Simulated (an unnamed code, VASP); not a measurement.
# Mg: VASP beside the unnamed code

File INCAR:

```
PREC = Accurate
ENCUT = 520
EDIFF = 1E-6
ISMEAR = 1
SIGMA = 0.1
LREAL = F
LASPH = T
NELM = 120
ALGO = Normal
ISIF = 2
LWAVE = F
LCHARG = F
LDIPOL = T
IDIPOL = 3
DIPOL = 0.5 0.5 0.412
GGA = PS
IVDW = 12
NBANDS = 15
GGA_COMPAT = F
NELMDL = -8
```

KPOINTS

```
regular mesh
0
Gamma
  12 12 1
```

POSCAR

```
Mg
1.0
    3.1168847833      0.0000000000      0.0000000000
   -1.5584423917      2.6993014030      0.0000000000
    0.0000000000      0.0000000000     32.6726126335
Mg
6
Direct
    0.3333333333      0.6666666667      0.2142467172
    0.6666666667      0.3333333333      0.2946126777
    0.3333333333      0.6666666667      0.3727862908
    0.6666666667      0.3333333333      0.4510140884
    0.3333333333      0.6666666667      0.5291858900
    0.6666666667      0.3333333333      0.6081026642
```

Input for the unnamed code:

```yaml
crystal:
  lattice:
    - [3.1168847833, 0.0, 0.0]
    - [-1.5584423917, 2.699301403, 0.0]
    - [0.0, 0.0, 32.6726126335]
  atoms:
    - { symbol: Mg, position: [0.3333333333, 0.6666666667, 0.2142467172] }
    - { symbol: Mg, position: [0.6666666667, 0.3333333333, 0.2946126777] }
    - { symbol: Mg, position: [0.3333333333, 0.6666666667, 0.3727862908] }
    - { symbol: Mg, position: [0.6666666667, 0.3333333333, 0.4510140884] }
    - { symbol: Mg, position: [0.3333333333, 0.6666666667, 0.52918589] }
    - { symbol: Mg, position: [0.6666666667, 0.3333333333, 0.6081026642] }
basis:
  ecutwfc: 420
kpoints:
  mp_grid: { grid: [12, 12, 1] }
hamiltonian:
  xc: pbesol
  dispersion: d3bj
  pseudopotentials: { kind: paw, paw: { folder: soft_1 } }
scf:
  occupations: { method: methfessel_paxton, width: 0.1 }
  n_extra_bands: 8
  max_iter: 160
output:
  forces: true
  eigenvalues: true
efield:
  axis: 3
  dipole_correction: true
```

Alike in both runs: task single point; functional PBEsol; dispersion D3(BJ); k mesh 12 × 12 × 1; occupations methfessel-paxton of order 1, width 0.1 eV; no spin polarisation.

|  | VASP | unnamed code |
| --- | --- | --- |
| version | VASP 6.6.1 | unnamed code |
| potentials or method | VASP PAW PBE potentials, release 64 (Mg) | scalar-relativistic, plane waves, PAW |
| plane-wave cutoff (eV) | 520 | 420 |
| valence electrons in the cell | 12 | 60 |

```tsv
	VASP	unnamed code	unnamed code less VASP
gap on the k mesh at the Fermi level (eV)	none	none	-
rms of the force components (eV/Å)	0.022	0.022	+0.0001
```

VASP's potentials were made for PBE, not for PBEsol, and the unnamed code warns of the same on its side. Atom by atom the forces differ by 0.001 eV/Å (rms over components). A gap of «none» marks a metal or a gap that the smearing closes. VASP's potentials hold 12 valence electrons a cell and the unnamed code's 60, so a difference there can come from the potentials and not from the codes.

Run times:

- unnamed code: 3.2 s of wall time on 2 threads of an Intel Xeon 6975P-C (Granite Rapids), started by `dft run input.yaml --threads 2 --pin off --max-ram 5120MiB --backend cpu --events-out ev --progress --plain --runs-dir out`.

Each time is that of a single run on a shared host, so it is rough. A run may also have computed things that aren't shown. The unnamed code was a development build. These times show the scale of the cost.
